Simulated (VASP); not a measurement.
Here is a VASP 6.6.1 calculation.

INCAR

```
PREC = Accurate
ENCUT = 520
EDIFF = 1E-6
ISMEAR = 1
SIGMA = 0.1
LREAL = F
LASPH = T
NELM = 120
ALGO = Normal
ISIF = 2
LWAVE = F
LCHARG = F
LDIPOL = T
IDIPOL = 3
DIPOL = 0.5 0.5 0.500
GGA = PS
NBANDS = 15
GGA_COMPAT = F
NELMDL = -8
```

Contents of KPOINTS:

```
regular mesh
0
Gamma
  11 11 1
```

File POSCAR:

```
Be
1.0
    2.2575068440      0.0000000000      0.0000000000
    1.1287534220      1.9550582760      0.0000000000
    0.0000000000      0.0000000000     24.8780771680
Be
6
Direct
    0.6666666667      0.6666666667      0.3215682605
    0.0000000000      0.0000000000      0.3929409563
    0.6666666667      0.6666666667      0.4643136521
    0.0000000000      0.0000000000      0.5356863479
    0.6666666667      0.6666666667      0.6070590437
    0.0000000000      0.0000000000      0.6784317395
```

Potentials or basis: VASP PAW PBE potentials, release 64 (Be).

Command:

```bash
$ cat potpaw_PBE.64/Be/POTCAR > POTCAR
$ mpirun -np 1 vasp_std > vasp.out
```

(1) What does it give for the largest force?

(2) Predict the band gap on the k mesh.

Results:

(1) 0.169 eV/Å.

(2) zero (bands 6 and 7 overlap by 3.13 eV).

Caveat: the PAW data sets were made with another functional, which shifts forces and pressure a little.

Run time: the PBEsol single point behind this (6 atoms in its input) took 63 s of wall time on one MPI rank of AMD EPYC (Zen 3). The host was shared, so the time is rough.
